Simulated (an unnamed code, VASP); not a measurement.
# Sc3In: VASP beside the unnamed code

```
CELL_PARAMETERS angstrom
4.39480 0.00000 0.00000
0.00000 4.39480 0.00000
0.00000 0.00000 4.39480
ATOMIC_POSITIONS crystal
Sc 0.50000 0.50000 0.00000
Sc 0.50000 0.00000 0.50000
Sc 0.00000 0.50000 0.50000
In 0.00000 0.00000 0.00000
```

Alike in both runs: task single point; functional LDA; k mesh 8 × 8 × 8; occupations fermi-dirac, width 0.05 eV; collinear spin.

|  | VASP | unnamed code |
| --- | --- | --- |
| version | VASP 6.6.1 | unnamed code |
| potentials or method | VASP PAW LDA potentials, release 64 (Sc_sv, In_d), cutoff 520 eV | all-electron LAPW, scalar-relativistic |

|  | VASP | unnamed code | unnamed code less VASP |
| --- | --- | --- | --- |
| pressure (GPa) | 0.1 | 0.0 | -0.16 |
| net moment per atom (μB) | 0.00 | 0.07 | +0.070 |
| size of the moment on the site where the two differ most (μB) | 0.00 | 0.08 | +0.078 |

LDA's correlation is that of Perdew and Zunger in VASP and of Perdew and Wang (1992) in the unnamed code. Site moments also hang on the region over which each program counts them. The unnamed code ran all-electron here, and VASP with PAW potentials. The unnamed code's warnings: seeded moment not kept.

Run times:

|  | VASP | unnamed code |
| --- | --- | --- |
| wall time | not given | 135 s |
| run on | 1 core | 1 thread |
| processor | Intel Xeon Platinum 8488C (Sapphire Rapids) | Arm Neoverse V1 |
| launch command | `mpirun -np 1 vasp_std > vasp.out` | `dft run input.yaml --threads 1 --pin off --max-ram 3072MiB --backend cpu --events-out ev --progress --plain --runs-dir out` |

Each run was timed once on a shared host, so it is rough. A run may also have computed things that aren't shown. The unnamed code was a development build.
